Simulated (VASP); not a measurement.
# AlCo (P4/mmm) in VASP: a series of runs

AlCo is run at these levels: PBEsol; tasks: single point.

Everything below comes from runs of VASP 6.6.1. Logs are shortened: lines on timing, memory, paths and dates and some standing lists are left out, and cuts for length are marked.

## 1. The cell of the first run

Symmetry: P4/mmm, No. 123, tetragonal system. Conventional cell: a = 2.735 Å, b = 2.735 Å, c = 2.819 Å, α = 90.00°, β = 90.00°, γ = 90.00°. Al (site symmetry 4/mmm) has 8 Co at 2.39 Å and 6 Al at 2.73 to 2.82 Å within 3.2 Å. Within 3.2 Å of Co (site symmetry 4/mmm) lie 8 Al at 2.39 Å and 6 Co at 2.73 to 2.82 Å.

## 2. Single point, PBEsol (strain -0.030 along x and y, +0.000 along z)

Contents of INCAR:

```
  PREC = Accurate
  ENCUT = 520
  EDIFF = 1E-6
  ISMEAR = 0
  SIGMA = 0.15
  LREAL = F
  LASPH = T
  NELM = 60
  ALGO = Fast
  ISIF = 2
  LWAVE = F
  LCHARG = F
  GGA = PS
  NBANDS = 13
```

Contents of KPOINTS:

```
Automatic mesh
0
Gamma
  16 16 16
```

Contents of POSCAR:

```
AlCo
1.0
    2.7348211137      0.0000000000      0.0000000000
    0.0000000000      2.7348211137      0.0000000000
    0.0000000000      0.0000000000      2.8194032100
Al Co
1 1
Direct
    0.0000000000      0.0000000000      0.0000000000
    0.5000000000      0.5000000000      0.5000000000
```

Potentials or basis: VASP PAW PBE potentials, release 64 (Al, Co).

Command:

```console
$ cat potpaw_PBE.64/Al/POTCAR potpaw_PBE.64/Co/POTCAR > POTCAR
$ mpirun -np 1 vasp_std > vasp.out
```

OUTCAR:

```text
PREC = Accurate
   ENCUT = 520
   EDIFF = 1E-6
   ISMEAR = 0
   LREAL = F
   LASPH = T
   NELM = 60
   ISIF = 2
   GGA = PS

 ion  position               nearest neighbor table
   1  0.000  0.000  0.000-   2 2.39   2 2.39   2 2.39   2 2.39   2 2.39   2 2.39   2 2.39   2 2.39

   2  0.500  0.500  0.500-   1 2.39   1 2.39   1 2.39   1 2.39   1 2.39   1 2.39   1 2.39   1 2.39

  LATTYP: Found a simple tetragonal cell.
 ALAT       =     2.7348211137
 C/A-ratio  =     1.0309278351

  Lattice vectors:

 A1 = (   2.7348211137,   0.0000000000,   0.0000000000)
 A2 = (   0.0000000000,   2.7348211137,   0.0000000000)
 A3 = (   0.0000000000,   0.0000000000,   2.8194032100)

Analysis of symmetry for initial positions (statically):
=====================================================================
 Subroutine PRICEL returns:
 Original cell was already a primitive cell.

 Routine SETGRP: Setting up the symmetry group for a
 simple tetragonal supercell.

 Subroutine GETGRP returns: Found 16 space group operations
 (whereof 16 operations were pure point group operations)
 out of a pool of 16 trial point group operations.

The static configuration has the point symmetry D_4h.

Analysis of symmetry for dynamics (positions and initial velocities):
=====================================================================
 Subroutine PRICEL returns:
 Original cell was already a primitive cell.

 Routine SETGRP: Setting up the symmetry group for a
 simple tetragonal supercell.

 Subroutine GETGRP returns: Found 16 space group operations
 (whereof 16 operations were pure point group operations)
 out of a pool of 16 trial point group operations.

The dynamic configuration has the point symmetry D_4h.

 Subroutine INISYM returns: Found 16 space group operations
 (whereof 16 operations are pure point group operations),
 and found     1 'primitive' translations

----------------------------------------------------------------------------------------

                                     Primitive cell

  volume of cell :      21.0870

  direct lattice vectors                    reciprocal lattice vectors
     2.734821114  0.000000000  0.000000000     0.365654629  0.000000000  0.000000000
     0.000000000  2.734821114  0.000000000     0.000000000  0.365654629  0.000000000
     0.000000000  0.000000000  2.819403210     0.000000000  0.000000000  0.354684990

  length of vectors
     2.734821114  2.734821114  2.819403210     0.365654629  0.365654629  0.354684990

  position of ions in fractional coordinates (direct lattice)
     0.000000000  0.000000000  0.000000000
     0.500000000  0.500000000  0.500000000

  ion indices of the primitive-cell ions
   primitive index   ion index
                 1           1
                 2           2

----------------------------------------------------------------------------------------

 KPOINTS: Automatic mesh

Automatic generation of k-mesh.
 Grid dimensions read from file:
 generate k-points for:   16   16   16

 Generating k-lattice:

  Cartesian coordinates                     Fractional coordinates (reciprocal lattice)
     0.022853414  0.000000000  0.000000000     0.062500000  0.000000000  0.000000000
     0.000000000  0.022853414  0.000000000     0.000000000  0.062500000  0.000000000
     0.000000000  0.000000000  0.022167812     0.000000000  0.000000000  0.062500000

  Length of vectors
     0.022853414  0.022853414  0.022167812

  Shift w.r.t. Gamma in fractional coordinates (k-lattice)
     0.000000000  0.000000000  0.000000000

 Subroutine IBZKPT returns following result:
 ===========================================

 Found    405 irreducible k-points:

 Following reciprocal coordinates:
            Coordinates               Weight
  0.000000  0.000000  0.000000      1.000000
  0.062500  0.000000  0.000000      4.000000
  0.125000  0.000000  0.000000      4.000000
  0.187500  0.000000  0.000000      4.000000
  0.250000  0.000000  0.000000      4.000000
  0.312500  0.000000  0.000000      4.000000
[... 16 lines left out ...]
  0.437500  0.125000  0.000000      8.000000
  0.500000  0.125000  0.000000      4.000000
 [... further k-points ...]
   k-points           NKPTS =    405   k-points in BZ     NKDIM =    405   number of bands    NBANDS=     13
   number of dos      NEDOS =    301   number of ions     NIONS =      2
   total plane-waves  NPLWV =   9600
   dimension x,y,z NGX =    20 NGY =   20 NGZ =   24
   dimension x,y,z NGXF=    40 NGYF=   40 NGZF=   48
   ions per type =               1   1
   NGX,Y,Z   is equivalent  to a cutoff of  12.16, 12.16, 14.15 a.u.
   NGXF,Y,Z  is equivalent  to a cutoff of  24.32, 24.32, 28.30 a.u.
 SYSTEM =  unknown system
   PREC   = accura    normal or accurate (medium, high low for compatibility)
   ISTART =      0    job   : 0-new  1-cont  2-samecut
   ICHARG =      2    charge: 1-file 2-atom 10-const
   ISPIN  =      1    spin polarized calculation?
   LNONCOLLINEAR =      F non collinear calculations
   LSORBIT =      F    spin-orbit coupling
   LASPH  =      T    aspherical Exc in radial PAW
   ENCUT  =  520.0 eV  38.22 Ry    6.18 a.u.   5.08  5.08  5.24*2*pi/ulx,y,z
   NELM   =     60;   NELMIN=  2; NELMDL= -5     # of ELM steps
   EDIFF  = 0.1E-05   stopping-criterion for ELM
   LREAL  =      F    real-space projection
   EDIFFG = 0.1E-04   stopping-criterion for IOM
   NSW    =      0    number of steps for IOM
   IBRION =     -1    ionic relax: 0-MD 1-quasi-New 2-CG
   NFREE  =      0    steps in history (QN), initial steepest desc. (CG)
   ISIF   =      2    stress and relaxation
   ISYM   =      2    0-nonsym 1-usesym 2-fastsym
   POTIM  = 0.5000    time-step for ionic-motion
   TEBEG  =    0.0;   TEEND  =   0.0 temperature during run
   PSTRESS=    0.0 pullay stress
   NELECT =      12.0000    total number of electrons
   NUPDOWN=      -1.0000    fix difference up-down
   EMIN   =  10.00;   EMAX   =-10.00  energy-range for DOS
   EFERMI =   0.00;   METHOD = LEGACY
   ISMEAR =     0;   SIGMA  =   0.15  broadening in eV -4-tet -1-fermi 0-gaus
   EFERMI_NEDOS =   21; number of points for ismear=-14 and -15
   IALGO  =     68    algorithm
   IMIX   =      4    mixing-type and parameters
     AMIX     =   0.40;   BMIX     =  1.00
     AMIX_MAG =   1.60;   BMIX_MAG =  1.00
  volume/ion in A,a.u.               =      10.54        71.15
  Fermi-wavevector in a.u.,A,eV,Ry     =   1.356637  2.563672 25.041022  1.840463
  Thomas-Fermi vector in A             =   2.483623
   LORBIT       =      0    0 simple, 1 ext, 2 COOP (PROOUT), +10 PAW based schemes
   GGA     = PS    functional components
   LHFCALC =     F    Hartree Fock is set to
   AEXX    =    0.0000 exact exchange contribution
   IVDW    =     0    specifies the selected vdW correction
   LEPSILON=     F    determine dielectric tensor
   LRPA    =     F    only Hartree local field effects (RPA)
 non-spin polarized calculation
 RMM-DIIS sequential band-by-band and
 Gauss-broadening in eV      SIGMA  =   0.15
  energy-cutoff  :      520.00
  volume of cell :       21.09
 maximum number of plane-waves:       588
   NGX = 11   NGY = 11   NGZ = 11

 number of electron      12.0000005 magnetization

 Free energy of the ion-electron system (eV)
  ---------------------------------------------------
  ext. energy  EPLUGINS =         0.00000000
  ---------------------------------------------------
  free energy    TOTEN  =       -13.01751820 eV

  energy without entropy =      -13.00831499  energy(sigma->0) =      -13.01291659

 E-fermi :  11.7150     XC(G=0): -12.8496

 val. band max:       11.7092665774   @ k =   0.3750   0.0000   0.4375
 cond. band min:      11.7186033917   @ k =   0.4375   0.3750   0.3750
 fundamental gap:      0.0093368143
 Fermi energy:        11.7149918868

 k-point     1 :       0.0000    0.0000    0.0000
  band No.  band energies     occupation
      1       0.0314      2.00000
      2       8.2893      2.00000
      3       8.3496      2.00000
      4      10.7810      2.00000
      5      10.7810      2.00000
      6      10.9067      2.00000
      7      17.4242      0.00000
      8      18.5992      0.00000
      9      18.5992      0.00000
     10      20.7586      0.00000
     11      20.9957      0.00000
     12      28.8099      0.00000
     13      34.3070      0.00000

 k-point     2 :       0.0625    0.0000    0.0000
  band No.  band energies     occupation
      1       0.1122      2.00000
      2       8.3065      2.00000
      3       8.3567      2.00000
      4      10.7278      2.00000
      5      10.7863      2.00000
      6      10.8614      2.00000
      7      17.5426      0.00000
      8      17.7249      0.00000
      9      18.7095      0.00000
     10      20.7850      0.00000
     11      21.7588      0.00000
     12      29.0723      0.00000
     13      33.2977      0.00000

 k-point     3 :       0.1250    0.0000    0.0000
  band No.  band energies     occupation
      1       0.3536      2.00000
      2       8.3113      2.00000
      3       8.4058      2.00000
      4      10.5829      2.00000
      5      10.7368      2.00000
      6      10.8016      2.00000
      7      16.2668      0.00000
      8      17.8835      0.00000
      9      19.0295      0.00000
     10      20.7430      0.00000
     11      22.9985      0.00000
     12      29.8740      0.00000
     13      31.6788      0.00000
[... 305 lines left out ...]
 k-point    23 :       0.4375    0.1250    0.0000
  band No.  band energies     occupation
      1       3.9905      2.00000
      2       5.9568      2.00000
      3       9.0675      2.00000
      4       9.7390      2.00000
      5       9.8293      2.00000
      6      10.7503      2.00000
      7      12.1398      0.00006
      8      19.3496      0.00000
      9      21.2993      0.00000
     10      22.1229      0.00000
     11      24.5453      0.00000
     12      24.7594      0.00000
     13      28.5848      0.00000

 k-point    24 :       0.5000    0.1250    0.0000
  band No.  band energies     occupation
      1       4.9496      2.00000
      2       4.9796      2.00000
      3       9.1102      2.00000
      4       9.7048      2.00000
      5       9.7980      2.00000
      6      10.7564      2.00000
      7      12.0614      0.00109
      8      19.6093      0.00000
      9      21.1328      0.00000
     10      22.7374      0.00000
     11      24.0560      0.00000
     12      24.3744      0.00000
     13      28.5730      0.00000

 [... further k-points ...]
[... 5 lines left out ...]
  --------------------------------------------------------------------------------------
  -------------------------------------------------------------------------------------
  Total        2.0815036      2.0815036      1.3460561      0.0000000      0.0000000      0.0000000
  in kB      158.1512780    158.1512780    102.2724610      0.0000000      0.0000000      0.0000000
  external PRESSURE =     139.5250057 kB  Pullay stress =       0.0000000 kB

 VOLUME and BASIS-vectors are now :
 -----------------------------------------------------------------------------
  energy-cutoff  :      520.00
  volume of cell :       21.09
      direct lattice vectors                 reciprocal lattice vectors
     2.734821114  0.000000000  0.000000000     0.365654629  0.000000000  0.000000000
     0.000000000  2.734821114  0.000000000     0.000000000  0.365654629  0.000000000
     0.000000000  0.000000000  2.819403210     0.000000000  0.000000000  0.354684990

 POSITION                                       TOTAL-FORCE (eV/Angst)
 -----------------------------------------------------------------------------------
      0.00000      0.00000      0.00000         0.000000      0.000000      0.000000
      1.36741      1.36741      1.40970         0.000000      0.000000      0.000000
 -----------------------------------------------------------------------------------
    total drift:                               -0.000000      0.000000      0.000000

  FREE ENERGIE OF THE ION-ELECTRON SYSTEM (eV)
  ---------------------------------------------------
  free  energy   TOTEN  =       -13.0175181960 eV

  energy  without entropy=      -13.0083149886  energy(sigma->0) =      -13.01291659
```

Wall time 2.3 min (1 thread of Intel Xeon 8259CL, shared host); peak memory 0.23 GiB.

What came out:

| Property | Result |
| --- | --- |
| Free energy | -13.0175 eV |
| Pressure | 14.0 GPa |
| Band gap on the k mesh | zero (bands 6 and 7 overlap by 2.60 eV) |

Levels at points of the mesh, in eV from the Fermi level:
```
           k point  band 3  band 4  band 5  band 6  band 7  band 8  band 9  band 10
(0.00, 0.00, 0.00)   -3.37   -0.93   -0.93   -0.81    5.71    6.88    6.88     9.04
(0.50, 0.00, 0.00)   -2.70   -2.05   -1.80   -0.79    0.36    8.53   10.48    11.54
(0.50, 0.50, 0.00)   -2.68   -2.68   -1.79   -1.79   -0.17    2.94    4.32    13.37
(0.00, 0.00, 0.50)   -2.75   -1.81   -1.81   -0.70    0.05    8.56   11.46    11.46
(0.50, 0.00, 0.50)   -3.00   -2.81   -1.62   -1.59   -0.29    2.64    4.01    14.19
(0.50, 0.50, 0.50)   -4.34   -0.26   -0.14    2.32    2.45    2.45    5.08     5.81
```

Caveat: the cell differs from its parent crystal (strain -0.030 along x and y, +0.000 along z); the cell stands under pressure; the PAW data sets were made with another functional, which shifts forces and pressure a little; the run has no spin polarisation. Spin polarisation is off, so any magnetic state and its effect on volume and gap are missing.

## 3. Single point, PBEsol (strain -0.015 along x and y, -0.030 along z)

INCAR is that of step 2.

KPOINTS is that of step 2.

Contents of POSCAR:

```
AlCo
1.0
    2.7771121618      0.0000000000      0.0000000000
    0.0000000000      2.7771121618      0.0000000000
    0.0000000000      0.0000000000      2.7348211137
Al Co
1 1
Direct
    0.0000000000      0.0000000000      0.0000000000
    0.5000000000      0.5000000000      0.5000000000
```

Potentials or basis: VASP PAW PBE potentials, release 64 (Al, Co).

Command:

```console
$ cat potpaw_PBE.64/Al/POTCAR potpaw_PBE.64/Co/POTCAR > POTCAR
$ mpirun -np 1 vasp_std > vasp.out
```

Run time: 2 min. Hardware: 1 thread of Intel Xeon 8259CL, shared host; peak memory 0.24 GiB.

Results (log left out):

```yaml
Free_energy: -13.0235 eV
Pressure: 13.7 GPa
Band_gap_on_the_k_mesh: zero (bands 6 and 7 overlap by 2.66 eV)
```

Stress tensor (GPa, compression positive):
```
12.48  0.00  0.00
 0.00 12.48  0.00
 0.00  0.00 16.09
```

Levels at points of the mesh, in eV from the Fermi level:
| k point | band 2 | band 3 | band 4 | band 5 | band 6 | band 7 | band 8 | band 9 | band 10 | band 11 |
| --- | --- | --- | --- | --- | --- | --- | --- | --- | --- | --- |
| (0.00, 0.00, 0.00) | -3.44 | -3.40 | -0.97 | -0.90 | -0.90 | 6.26 | 6.26 | 6.86 | 9.10 | 9.20 |
| (0.50, 0.00, 0.00) | -7.13 | -2.75 | -1.96 | -1.83 | -0.77 | 0.18 | 8.53 | 10.93 | 11.48 | 12.50 |
| (0.50, 0.50, 0.00) | -3.48 | -2.93 | -2.93 | -1.63 | -1.63 | -0.31 | 2.60 | 3.98 | 14.16 | 16.93 |
| (0.00, 0.00, 0.50) | -6.95 | -2.72 | -1.95 | -1.95 | -0.82 | 0.34 | 8.53 | 10.97 | 10.97 | 12.68 |
| (0.50, 0.00, 0.50) | -3.45 | -2.86 | -2.76 | -1.74 | -1.72 | -0.25 | 2.76 | 4.14 | 13.74 | 16.50 |
| (0.50, 0.50, 0.50) | -4.37 | -4.37 | -0.26 | -0.19 | 2.36 | 2.36 | 2.43 | 5.05 | 5.78 | 5.97 |

Caveat: the cell differs from its parent crystal (strain -0.015 along x and y, -0.030 along z); the cell stands under pressure; the PAW data sets were made with another functional, which shifts forces and pressure a little; the run has no spin polarisation.

(Continued in part 2 of 2.)
